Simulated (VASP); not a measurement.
# Mn (Fd-3m) in VASP: single point with PBE

Aim: the single point of Mn with PBE.

Program: VASP 6.6.1. These are calculated values, not measurements. Logs are shortened: lines on timing, memory, paths and dates and some standing lists are left out, and cuts for length are marked.

### Step 1. The cell of the first run

Symmetry: Fd-3m, No. 227, cubic system. The conventional cell has a = 4.952 Å, b = 4.952 Å, c = 4.952 Å, α = 90.00°, β = 90.00°, γ = 90.00°. Within 2.8 Å of Mn (site symmetry -43m) lie 4 Mn at 2.14 Å.

This isn't the form of Mn at room conditions, which is a 58-atom cubic cell.

### Step 2. Single point, PBE, collinear spin, antiferromagnetic start

The input, INCAR:

```
ALGO = Normal
EDIFF = 1E-6
ENCUT = 500
GGA = PE
GGA_COMPAT = F
ISIF = 2
ISMEAR = -1
ISPIN = 2
LASPH = T
LCHARG = T
LELF = T
LMAXMIX = 4
LORBIT = 11
LREAL = F
LVHAR = T
LWAVE = F
MAGMOM = 1.509 -1.509
NBANDS = 24
NELM = 200
PREC = Accurate
SIGMA = 0.1
```

The input, KPOINTS:

```
k-points
0
Gamma
  6 6 6
```

The input, POSCAR:

```
Mn
1.0
    0.0000000000      2.4757615563      2.4757615563
    2.4757615563      0.0000000000      2.4757615563
    2.4757615563      2.4757615563      0.0000000000
Mn
2
Direct
    0.1250000000      0.1250000000      0.1250000000
    0.8750000000      0.8750000000      0.8750000000
```

Potentials or basis: VASP PAW PBE potentials, release 64 (Mn_pv).

Command:

```console
> cat potpaw_PBE.64/Mn_pv/POTCAR > POTCAR
> mpirun -np 1 vasp_std > vasp.out
```

OUTCAR:

```text
EDIFF = 1E-6
   ENCUT = 500
   GGA = PE
   ISIF = 2
   ISMEAR = -1
   ISPIN = 2
   LASPH = T
   LORBIT = 11
   LREAL = F
   NELM = 200
   PREC = Accurate

 ion  position               nearest neighbor table
   1  0.125  0.125  0.125-   2 2.14   2 2.14   2 2.14   2 2.14
   2  0.875  0.875  0.875-   1 2.14   1 2.14   1 2.14   1 2.14

  LATTYP: Found a face centered cubic cell.
 ALAT       =     4.9515231126

  Lattice vectors:

 A1 = (   0.0000000000,   2.4757615563,   2.4757615563)
 A2 = (   2.4757615563,   0.0000000000,   2.4757615563)
 A3 = (   2.4757615563,   2.4757615563,   0.0000000000)

Analysis of symmetry for initial positions (statically):
=====================================================================
 Subroutine PRICEL returns:
 Original cell was already a primitive cell.

 Routine SETGRP: Setting up the symmetry group for a
 face centered cubic supercell.

 Subroutine GETGRP returns: Found 48 space group operations
 (whereof 12 operations were pure point group operations)
 out of a pool of 48 trial point group operations.

The static configuration has the point symmetry D_3d.
 The point group associated with its full space group is O_h .

Analysis of symmetry for dynamics (positions and initial velocities):
=====================================================================
 Subroutine PRICEL returns:
 Original cell was already a primitive cell.

 Routine SETGRP: Setting up the symmetry group for a
 face centered cubic supercell.

 Subroutine GETGRP returns: Found 48 space group operations
 (whereof 12 operations were pure point group operations)
 out of a pool of 48 trial point group operations.

The dynamic configuration has the point symmetry D_3d.
 The point group associated with its full space group is O_h .

Analysis of structural, dynamic, and magnetic symmetry:
=====================================================================
 Subroutine PRICEL returns:
 Original cell was already a primitive cell.

 Routine SETGRP: Setting up the symmetry group for a
 face centered cubic supercell.

 Subroutine GETGRP returns: Found 48 space group operations
 (whereof 12 operations were pure point group operations)
 out of a pool of 48 trial point group operations.

The overall configuration has the point symmetry D_3d.
[... 108 lines left out ...]
   IALGO  =     38    algorithm
   IMIX   =      4    mixing-type and parameters
     AMIX     =   0.40;   BMIX     =  1.00
     AMIX_MAG =   1.60;   BMIX_MAG =  1.00
  volume/ion in A,a.u.               =      15.17       102.41
  Fermi-wavevector in a.u.,A,eV,Ry     =   1.554821  2.938186 32.891664  2.417469
  Thomas-Fermi vector in A             =   2.658852
   LORBIT       =     11    0 simple, 1 ext, 2 COOP (PROOUT), +10 PAW based schemes
   GGA     = PE    functional components
   LHFCALC =     F    Hartree Fock is set to
   AEXX    =    0.0000 exact exchange contribution
   IVDW    =     0    specifies the selected vdW correction
   LEPSILON=     F    determine dielectric tensor
   LRPA    =     F    only Hartree local field effects (RPA)
 spin polarized calculation
  energy-cutoff  :      500.00
  volume of cell :       30.35
 maximum number of plane-waves:       785
 NGX is ok and might be reduce to    28

 number of electron      25.9999972 magnetization       0.0000000

 number of electron      25.9999972 magnetization      -0.0000000

 Free energy of the ion-electron system (eV)
  ---------------------------------------------------
  ext. energy  EPLUGINS =         0.00000000
  ---------------------------------------------------
  free energy    TOTEN  =       -15.32931578 eV

  energy without entropy =      -15.28864988  energy(sigma->0) =      -15.30898283

 E-fermi :   6.4095     XC(G=0): -11.6869

 val. band max:        6.3459646561   @ k =   0.1667   0.0000   0.0000
 cond. band min:       6.5877129036   @ k =  -0.1667   0.1667   0.0000
 fundamental gap:      0.2417482475
 Fermi energy:         6.4095254150

 spin component 1

 k-point     1 :       0.0000    0.0000    0.0000
  band No.  band energies     occupation
      1     -42.3374      1.00000
      2     -42.3374      1.00000
      3     -42.3374      1.00000
      4     -40.4596      1.00000
      5     -40.4596      1.00000
      6     -40.4596      1.00000
[... 421 lines left out ...]
     23      25.8652      0.00000
     24      26.0432      0.00000
 Fermi energy:         6.4095254150

 spin component 2

 k-point     1 :       0.0000    0.0000    0.0000
  band No.  band energies     occupation
      1     -42.3374      1.00000
      2     -42.3374      1.00000
      3     -42.3374      1.00000
      4     -40.4596      1.00000
      5     -40.4596      1.00000
      6     -40.4596      1.00000
[... 421 lines left out ...]
     23      25.8652      0.00000
     24      26.0432      0.00000

------------------------ aborting loop because EDIFF is reached ----------------------------------------

  FORCE on cell =-STRESS in cart. coord.  units (eV):
  Direction    XX          YY          ZZ          XY          YZ          ZX
  --------------------------------------------------------------------------------------
  -------------------------------------------------------------------------------------
  Total        1.6875211      1.6875211      1.6875211      0.0000000     -0.0000000     -0.0000000
  in kB       89.0847470     89.0847470     89.0847470      0.0000000     -0.0000000     -0.0000000
  external PRESSURE =      89.0847470 kB  Pullay stress =       0.0000000 kB

 VOLUME and BASIS-vectors are now :
 -----------------------------------------------------------------------------
  energy-cutoff  :      500.00
  volume of cell :       30.35
      direct lattice vectors                 reciprocal lattice vectors
     0.000000000  2.475761556  2.475761556    -0.201958060  0.201958060  0.201958060
     2.475761556  0.000000000  2.475761556     0.201958060 -0.201958060  0.201958060
     2.475761556  2.475761556  0.000000000     0.201958060  0.201958060 -0.201958060

 POSITION                                       TOTAL-FORCE (eV/Angst)
 -----------------------------------------------------------------------------------
      0.61894      0.61894      0.61894        -0.000000     -0.000000     -0.000000
      4.33258      4.33258      4.33258         0.000000      0.000000      0.000000
 -----------------------------------------------------------------------------------
    total drift:                                0.000000     -0.000000     -0.000000

  FREE ENERGIE OF THE ION-ELECTRON SYSTEM (eV)
  ---------------------------------------------------
  free  energy   TOTEN  =       -15.3293157837 eV

  energy  without entropy=      -15.2886498832  energy(sigma->0) =      -15.30898283

 total charge

# of ion       s       p       d       tot
------------------------------------------
    1        0.488   6.268   5.285  12.040
    2        0.488   6.268   5.285  12.040
--------------------------------------------------
tot          0.976  12.535  10.570  24.081

 magnetization (x)

# of ion       s       p       d       tot
------------------------------------------
    1        0.042  -0.016   1.641   1.667
    2       -0.042   0.016  -1.641  -1.667
--------------------------------------------------
tot          0.000   0.000   0.000   0.000
```

OSZICAR:

```text
N       E                     dE             d eps       ncg     rms          rms(c)
DAV:   1     0.259682161233E+03    0.25968E+03   -0.14874E+04  1536   0.138E+03
DAV:   2    -0.644005642158E+01   -0.26612E+03   -0.25419E+03  1560   0.387E+02
DAV:   3    -0.165432336354E+02   -0.10103E+02   -0.10066E+02  1800   0.889E+01
DAV:   4    -0.166507515027E+02   -0.10752E+00   -0.10751E+00  1704   0.887E+00
DAV:   5    -0.166530298903E+02   -0.22784E-02   -0.22784E-02  1824   0.128E+00    0.125E+01
DAV:   6    -0.153989026422E+02    0.12541E+01   -0.59282E+00  1752   0.291E+01    0.470E+00
DAV:   7    -0.153236544584E+02    0.75248E-01   -0.45207E-01  1712   0.808E+00    0.235E+00
DAV:   8    -0.153255111452E+02   -0.18567E-02   -0.24905E-02  1792   0.947E-01    0.114E+00
DAV:   9    -0.153281802917E+02   -0.26691E-02   -0.67504E-02  1960   0.166E+00    0.315E-01
DAV:  10    -0.153287324883E+02   -0.55220E-03   -0.27996E-03  1616   0.395E-01    0.214E-01
DAV:  11    -0.153290933696E+02   -0.36088E-03   -0.28348E-03  1800   0.291E-01    0.175E-01
DAV:  12    -0.153292927554E+02   -0.19939E-03   -0.27103E-03  1920   0.335E-01    0.636E-02
DAV:  13    -0.153293106936E+02   -0.17938E-04   -0.11054E-04  1600   0.756E-02    0.248E-02
DAV:  14    -0.153293120587E+02   -0.13651E-05   -0.27079E-06  1376   0.170E-02    0.200E-02
DAV:  15    -0.153293150778E+02   -0.30191E-05   -0.61657E-06  1248   0.169E-02    0.746E-03
DAV:  16    -0.153293157837E+02   -0.70594E-06   -0.80458E-07   800   0.873E-03
   1 F= -.15329316E+02 E0= -.15308983E+02  d E =-.406659E-01  mag=     0.0000
```

Run time: 76 s. Hardware: 1 thread of Intel Xeon 8481C, shared host; peak memory 0.17 GiB.

What came out:

| Item | Value |
| --- | --- |
| Free energy | -15.3293 eV |
| Pressure | 8.9 GPa |
| Band gap on the k mesh | zero (filled and empty bands overlap) |
| Net moment | 0.00 μB per cell |
| Site moments | Mn +1.67, -1.67 μB |
| Valence electrons inside the program's atomic spheres | Mn 12.04 |

Levels at points of the mesh, in eV from the Fermi level:
Spin up:
| k point | band 9 | band 10 | band 11 | band 12 | band 13 | band 14 | band 15 | band 16 | band 17 | band 18 |
| --- | --- | --- | --- | --- | --- | --- | --- | --- | --- | --- |
| (0.00, 0.00, 0.00) | -2.55 | -2.18 | -2.18 | -2.18 | 0.29 | 0.29 | 0.29 | 2.14 | 2.14 | 14.17 |
| (0.50, 0.00, 0.00) | -2.46 | -2.45 | -2.16 | -2.16 | -0.83 | 0.91 | 0.91 | 1.85 | 1.85 | 3.17 |
| (0.50, 0.50, 0.00) | -2.08 | -2.08 | -1.08 | -1.03 | -0.75 | 0.65 | 2.02 | 2.02 | 2.91 | 3.66 |
Spin down:
```csv
k point,band 11,band 12,band 13,band 14,band 15,band 16
"(0.00, 0.00, 0.00)",-2.18,-2.18,0.29,0.29,0.29,2.14
"(0.50, 0.00, 0.00)",-2.16,-2.16,-0.83,0.91,0.91,1.85
"(0.50, 0.50, 0.00)",-1.08,-1.03,-0.75,0.65,2.02,2.02
```

Caveat: the k points lie up to 0.37 Å⁻¹ apart; the antiferromagnetic order is the one typed at the start, and another may lie lower.

The gap in the log of VASP goes by the Fermi energy; the results here count the filled bands.